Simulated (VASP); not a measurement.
# SrCl2 (Fmmm) in VASP: further runs

The runs below take SrCl2 through single point, with PBE.

All numbers are computed with VASP 6.6.1; they aren't measurements. Logs are shortened: lines on timing, memory, paths and dates and some standing lists are left out, and cuts for length are marked.

## 1. The cell of the first run

It takes space group Fmmm (No. 69, orthorhombic). The conventional cell has a = 6.827 Å, b = 6.968 Å, c = 7.320 Å, α = 90.00°, β = 90.00°, γ = 90.00°. Sr (site symmetry mmm) has 8 Cl at 3.05 Å within 4.0 Å. Within 4.0 Å of Cl (site symmetry 222) lie 4 Sr at 3.05 Å and 6 Cl at 3.41 to 3.66 Å.

## 2. Single point, PBE

Contents of INCAR:

```
SYSTEM = SrCl2
PREC = Accurate ; ENCUT = 520
EDIFF = 1E-6 ; ISMEAR = 0
SIGMA = 0.05 ; LREAL = .FALSE.
LASPH = .TRUE. ; NELM = 80
ALGO = Normal ; ISIF = 2
LWAVE = .FALSE. ; LCHARG = .FALSE.
GGA = PE ; NBANDS = 19
```

Contents of KPOINTS:

```
regular mesh
0
G
  6 6 6
  0 0 0
```

Contents of POSCAR:

```
SrCl2
1.0
    0.0000000000      3.4840340363      3.6599953513
    3.4136495103      0.0000000000      3.6599953513
    3.4136495103      3.4840340363      0.0000000000
Sr Cl
1 2
Direct
    0.0000000000      0.0000000000      0.0000000000
    0.2500000000      0.2500000000      0.2500000000
    0.7500000000      0.7500000000      0.7500000000
```

Potentials or basis: VASP PAW PBE potentials, release 64 (Sr_sv, Cl).

Started as:

```console
> cat potpaw_PBE.64/Sr_sv/POTCAR potpaw_PBE.64/Cl/POTCAR > POTCAR
> mpirun -np 1 vasp_std > vasp.out
```

OUTCAR:

```text
SYSTEM = SrCl2
   PREC = Accurate
   ENCUT = 520
   EDIFF = 1E-6
   ISMEAR = 0
   LREAL = .FALSE.
   LASPH = .TRUE.
   NELM = 80
   ISIF = 2
   GGA = PE

 ion  position               nearest neighbor table
   1  0.000  0.000  0.000-   3 3.05   3 3.05   3 3.05   2 3.05   2 3.05   2 3.05   3 3.05   2 3.05

   2  0.250  0.250  0.250-   1 3.05   1 3.05   1 3.05   1 3.05
   3  0.750  0.750  0.750-   1 3.05   1 3.05   1 3.05   1 3.05

  LATTYP: Found a face centered orthorhombic cell.
 ALAT       =     6.8272990206
 B/A-ratio  =     1.0206185567
 C/A-ratio  =     1.0721649485

  Lattice vectors:

 A1 = (   0.0000000000,   3.4840340363,   3.6599953513)
 A2 = (   3.4136495103,   0.0000000000,   3.6599953513)
 A3 = (   3.4136495103,   3.4840340363,   0.0000000000)

Analysis of symmetry for initial positions (statically):
=====================================================================
 Subroutine PRICEL returns:
 Original cell was already a primitive cell.

 Routine SETGRP: Setting up the symmetry group for a
 face centered orthorhombic supercell.

 Subroutine GETGRP returns: Found  8 space group operations
 (whereof  8 operations were pure point group operations)
 out of a pool of  8 trial point group operations.

The static configuration has the point symmetry D_2h.

Analysis of symmetry for dynamics (positions and initial velocities):
=====================================================================
 Subroutine PRICEL returns:
 Original cell was already a primitive cell.

 Routine SETGRP: Setting up the symmetry group for a
 face centered orthorhombic supercell.

 Subroutine GETGRP returns: Found  8 space group operations
 (whereof  8 operations were pure point group operations)
 out of a pool of  8 trial point group operations.

The dynamic configuration has the point symmetry D_2h.

 Subroutine INISYM returns: Found  8 space group operations
 (whereof  8 operations are pure point group operations),
 and found     1 'primitive' translations

----------------------------------------------------------------------------------------

                                     Primitive cell

  volume of cell :      87.0586

  direct lattice vectors                    reciprocal lattice vectors
     0.000000000  3.484034036  3.659995351    -0.146470807  0.143511801  0.136612195
     3.413649510  0.000000000  3.659995351     0.146470807 -0.143511801  0.136612195
     3.413649510  3.484034036  0.000000000     0.146470807  0.143511801 -0.136612195

  length of vectors
     5.053123701  5.004854538  4.877652729     0.246398511  0.246398511  0.246398511

  position of ions in fractional coordinates (direct lattice)
     0.000000000  0.000000000  0.000000000
     0.250000000  0.250000000  0.250000000
     0.750000000  0.750000000  0.750000000

  ion indices of the primitive-cell ions
   primitive index   ion index
                 1           1
                 2           2
                 3           3

----------------------------------------------------------------------------------------

 KPOINTS: regular mesh

Automatic generation of k-mesh.
 Grid dimensions read from file:
 generate k-points for:    6    6    6

 Generating k-lattice:

  Cartesian coordinates                     Fractional coordinates (reciprocal lattice)
    -0.024411801  0.023918634  0.022768699     0.166666667  0.000000000 -0.000000000
     0.024411801 -0.023918634  0.022768699     0.000000000  0.166666667  0.000000000
     0.024411801  0.023918634 -0.022768699    -0.000000000  0.000000000  0.166666667

  Length of vectors
     0.041066419  0.041066419  0.041066419

  Shift w.r.t. Gamma in fractional coordinates (k-lattice)
     0.000000000  0.000000000  0.000000000

 Subroutine IBZKPT returns following result:
 ===========================================

 Found     46 irreducible k-points:

 Following reciprocal coordinates:
            Coordinates               Weight
  0.000000  0.000000  0.000000      1.000000
  0.166667  0.000000  0.000000      8.000000
  0.333333 -0.000000 -0.000000      8.000000
  0.500000  0.000000  0.000000      4.000000
  0.166667  0.166667  0.000000      2.000000
  0.333333  0.166667 -0.000000      8.000000
[... 16 lines left out ...]
 -0.166667  0.166667  0.166667      8.000000
  0.500000  0.333333  0.166667      4.000000
 [... further k-points ...]
   k-points           NKPTS =     46   k-points in BZ     NKDIM =     46   number of bands    NBANDS=     19
   number of dos      NEDOS =    301   number of ions     NIONS =      3
   total plane-waves  NPLWV =  57600
   dimension x,y,z NGX =    40 NGY =   40 NGZ =   36
   dimension x,y,z NGXF=    80 NGYF=   80 NGZF=   72
   ions per type =               1   2
   NGX,Y,Z   is equivalent  to a cutoff of  13.16, 13.29, 12.27 a.u.
   NGXF,Y,Z  is equivalent  to a cutoff of  26.32, 26.57, 24.54 a.u.
 SYSTEM =  SrCl2
   PREC   = accura    normal or accurate (medium, high low for compatibility)
   ISTART =      0    job   : 0-new  1-cont  2-samecut
   ICHARG =      2    charge: 1-file 2-atom 10-const
   ISPIN  =      1    spin polarized calculation?
   LNONCOLLINEAR =      F non collinear calculations
   LSORBIT =      F    spin-orbit coupling
   LASPH  =      T    aspherical Exc in radial PAW
   ENCUT  =  520.0 eV  38.22 Ry    6.18 a.u.   9.40  9.31  9.07*2*pi/ulx,y,z
   NELM   =     80;   NELMIN=  2; NELMDL= -5     # of ELM steps
   EDIFF  = 0.1E-05   stopping-criterion for ELM
   LREAL  =      F    real-space projection
   EDIFFG = 0.1E-04   stopping-criterion for IOM
   NSW    =      0    number of steps for IOM
   IBRION =     -1    ionic relax: 0-MD 1-quasi-New 2-CG
   NFREE  =      0    steps in history (QN), initial steepest desc. (CG)
   ISIF   =      2    stress and relaxation
   ISYM   =      2    0-nonsym 1-usesym 2-fastsym
   POTIM  = 0.5000    time-step for ionic-motion
   TEBEG  =    0.0;   TEEND  =   0.0 temperature during run
   PSTRESS=    0.0 pullay stress
   NELECT =      24.0000    total number of electrons
   NUPDOWN=      -1.0000    fix difference up-down
   EMIN   =  10.00;   EMAX   =-10.00  energy-range for DOS
   EFERMI =   0.00;   METHOD = LEGACY
   ISMEAR =     0;   SIGMA  =   0.05  broadening in eV -4-tet -1-fermi 0-gaus
   EFERMI_NEDOS =   21; number of points for ismear=-14 and -15
   IALGO  =     38    algorithm
   IMIX   =      4    mixing-type and parameters
     AMIX     =   0.40;   BMIX     =  1.00
     AMIX_MAG =   1.60;   BMIX_MAG =  1.00
  volume/ion in A,a.u.               =      29.02       195.83
  Fermi-wavevector in a.u.,A,eV,Ry     =   1.065470  2.013447 15.445697  1.135227
  Thomas-Fermi vector in A             =   2.201023
   LORBIT       =      0    0 simple, 1 ext, 2 COOP (PROOUT), +10 PAW based schemes
   GGA     = PE    functional components
   LHFCALC =     F    Hartree Fock is set to
   AEXX    =    0.0000 exact exchange contribution
   IVDW    =     0    specifies the selected vdW correction
   LEPSILON=     F    determine dielectric tensor
   LRPA    =     F    only Hartree local field effects (RPA)
 non-spin polarized calculation
 Gauss-broadening in eV      SIGMA  =   0.05
  energy-cutoff  :      520.00
  volume of cell :       87.06
 maximum number of plane-waves:      2364
 NGX is ok and might be reduce to    40

 number of electron      24.0000002 magnetization

 Free energy of the ion-electron system (eV)
  ---------------------------------------------------
  ext. energy  EPLUGINS =         0.00000000
  ---------------------------------------------------
  free energy    TOTEN  =       -12.75675221 eV

  energy without entropy =      -12.75675221  energy(sigma->0) =      -12.75675221

 E-fermi :   0.4897     XC(G=0):  -8.1751

 val. band max:        0.1984639450   @ k =   0.0000   0.5000   0.5000
 cond. band min:       5.1268149709   @ k =   0.0000   0.0000   0.0000
 fundamental gap:      4.9283510259
 Fermi energy:         0.4897495437

 k-point     1 :       0.0000    0.0000    0.0000
  band No.  band energies     occupation
      1     -32.9904      2.00000
      2     -14.9791      2.00000
      3     -14.9734      2.00000
      4     -14.9578      2.00000
      5     -13.2302      2.00000
      6     -12.4128      2.00000
[... 11 lines left out ...]
     18       9.1087      0.00000
     19       9.1112      0.00000

 k-point     2 :       0.1667    0.0000    0.0000
  band No.  band energies     occupation
      1     -32.9897      2.00000
      2     -15.0418      2.00000
      3     -14.9788      2.00000
      4     -14.9666      2.00000
      5     -13.0989      2.00000
      6     -12.4678      2.00000
[... 11 lines left out ...]
     18       8.6452      0.00000
     19       9.6064      0.00000

 k-point     3 :       0.3333   -0.0000   -0.0000
  band No.  band energies     occupation
      1     -32.9884      2.00000
      2     -15.1580      2.00000
      3     -14.9837      2.00000
      4     -14.9744      2.00000
      5     -12.8923      2.00000
      6     -12.5385      2.00000
[... 11 lines left out ...]
     18       8.4679      0.00000
     19       8.9663      0.00000

 k-point     4 :       0.5000    0.0000    0.0000
  band No.  band energies     occupation
      1     -32.9877      2.00000
      2     -15.2075      2.00000
      3     -14.9861      2.00000
      4     -14.9781      2.00000
      5     -12.8450      2.00000
      6     -12.5227      2.00000
[... 11 lines left out ...]
     18       8.5058      0.00000
     19       8.6264      0.00000

 k-point     5 :       0.1667    0.1667    0.0000
  band No.  band energies     occupation
      1     -32.9896      2.00000
      2     -15.0515      2.00000
      3     -14.9856      2.00000
      4     -14.9793      2.00000
      5     -13.0599      2.00000
      6     -12.4679      2.00000
[... 11 lines left out ...]
     18       8.6303      0.00000
     19       8.6390      0.00000

 k-point     6 :       0.3333    0.1667   -0.0000
  band No.  band energies     occupation
      1     -32.9885      2.00000
      2     -15.1410      2.00000
      3     -14.9995      2.00000
      4     -14.9873      2.00000
      5     -12.8718      2.00000
      6     -12.5334      2.00000
[... 11 lines left out ...]
     18       8.1872      0.00000
     19       9.2948      0.00000

 k-point     7 :       0.5000    0.1667    0.0000
  band No.  band energies     occupation
      1     -32.9876      2.00000
      2     -15.1862      2.00000
      3     -15.0283      2.00000
      4     -14.9896      2.00000
      5     -12.7759      2.00000
      6     -12.5461      2.00000
[... 11 lines left out ...]
     18       8.5884      0.00000
     19       9.1556      0.00000

 k-point     8 :      -0.3333    0.1667    0.0000
  band No.  band energies     occupation
      1     -32.9877      2.00000
      2     -15.1680      2.00000
      3     -15.0276      2.00000
      4     -14.9859      2.00000
      5     -12.7708      2.00000
      6     -12.5859      2.00000
[... 256 lines left out ...]
 k-point    20 :       0.3333    0.1667    0.1667
  band No.  band energies     occupation
      1     -32.9889      2.00000
      2     -15.1008      2.00000
      3     -15.0086      2.00000
      4     -14.9718      2.00000
      5     -12.9444      2.00000
      6     -12.5191      2.00000
[... 11 lines left out ...]
     18       8.7638      0.00000
     19       9.8258      0.00000

 k-point    21 :       0.5000    0.1667    0.1667
  band No.  band energies     occupation
      1     -32.9877      2.00000
      2     -15.1658      2.00000
      3     -15.0375      2.00000
      4     -14.9792      2.00000
      5     -12.7970      2.00000
      6     -12.5539      2.00000
[... 11 lines left out ...]
     18       8.4692      0.00000
     19       9.2780      0.00000

 k-point    22 :      -0.3333    0.1667    0.1667
  band No.  band energies     occupation
      1     -32.9874      2.00000
      2     -15.1867      2.00000
      3     -15.0279      2.00000
      4     -14.9831      2.00000
      5     -12.7727      2.00000
      6     -12.5651      2.00000
[... 11 lines left out ...]
     18       8.6809      0.00000
     19       8.9723      0.00000

 k-point    23 :      -0.1667    0.1667    0.1667
  band No.  band energies     occupation
      1     -32.9883      2.00000
      2     -15.1429      2.00000
      3     -14.9975      2.00000
      4     -14.9769      2.00000
      5     -12.8426      2.00000
      6     -12.5925      2.00000
[... 11 lines left out ...]
     18       8.4993      0.00000
     19       9.3204      0.00000

 k-point    24 :       0.5000    0.3333    0.1667
  band No.  band energies     occupation
      1     -32.9876      2.00000
      2     -15.1718      2.00000
      3     -15.0497      2.00000
      4     -14.9904      2.00000
      5     -12.7357      2.00000
      6     -12.5700      2.00000
[... 11 lines left out ...]
     18       8.4489      0.00000
     19       9.7020      0.00000

 [... further k-points ...]

------------------------ aborting loop because EDIFF is reached ----------------------------------------

  FORCE on cell =-STRESS in cart. coord.  units (eV):
  Direction    XX          YY          ZZ          XY          YZ          ZX
  --------------------------------------------------------------------------------------
  -------------------------------------------------------------------------------------
  Total        0.9201421      0.3431528     -0.9623378      0.0000000      0.0000000      0.0000000
  in kB       16.9337694      6.3151876    -17.7103141      0.0000000      0.0000000      0.0000000
  external PRESSURE =       1.8462143 kB  Pullay stress =       0.0000000 kB

 VOLUME and BASIS-vectors are now :
 -----------------------------------------------------------------------------
  energy-cutoff  :      520.00
  volume of cell :       87.06
      direct lattice vectors                 reciprocal lattice vectors
     0.000000000  3.484034036  3.659995351    -0.146470807  0.143511801  0.136612195
     3.413649510  0.000000000  3.659995351     0.146470807 -0.143511801  0.136612195
     3.413649510  3.484034036  0.000000000     0.146470807  0.143511801 -0.136612195

 POSITION                                       TOTAL-FORCE (eV/Angst)
 -----------------------------------------------------------------------------------
      0.00000      0.00000      0.00000        -0.000000     -0.000000      0.000000
      1.70682      1.74202      1.83000         0.000000     -0.000000     -0.000000
      5.12047      5.22605      5.48999        -0.000000      0.000000      0.000000
 -----------------------------------------------------------------------------------
    total drift:                               -0.000000     -0.000000      0.000000

  FREE ENERGIE OF THE ION-ELECTRON SYSTEM (eV)
  ---------------------------------------------------
  free  energy   TOTEN  =       -12.7567522092 eV

  energy  without entropy=      -12.7567522092  energy(sigma->0) =      -12.75675221
```

It took 1.7 min on 1 thread of Oxide Virtual Turin-like, shared host; peak memory 0.23 GiB.

Results:

```yaml
Free_energy: -12.7568 eV
Pressure: 0.2 GPa
Band_gap_on_the_k_mesh: 4.93 eV (least direct gap 5.22 eV)
```

Stress tensor (GPa, compression positive):
```
 1.69  0.00  0.00
 0.00  0.63  0.00
 0.00  0.00 -1.77
```

Caveat: the cell differs from its parent crystal (strain +e along x and -e along y -0.0100, strain +e along z and -e/2 along x and y +0.0400). A k mesh can miss the band edges.

(Continued in part 2 of 2.)
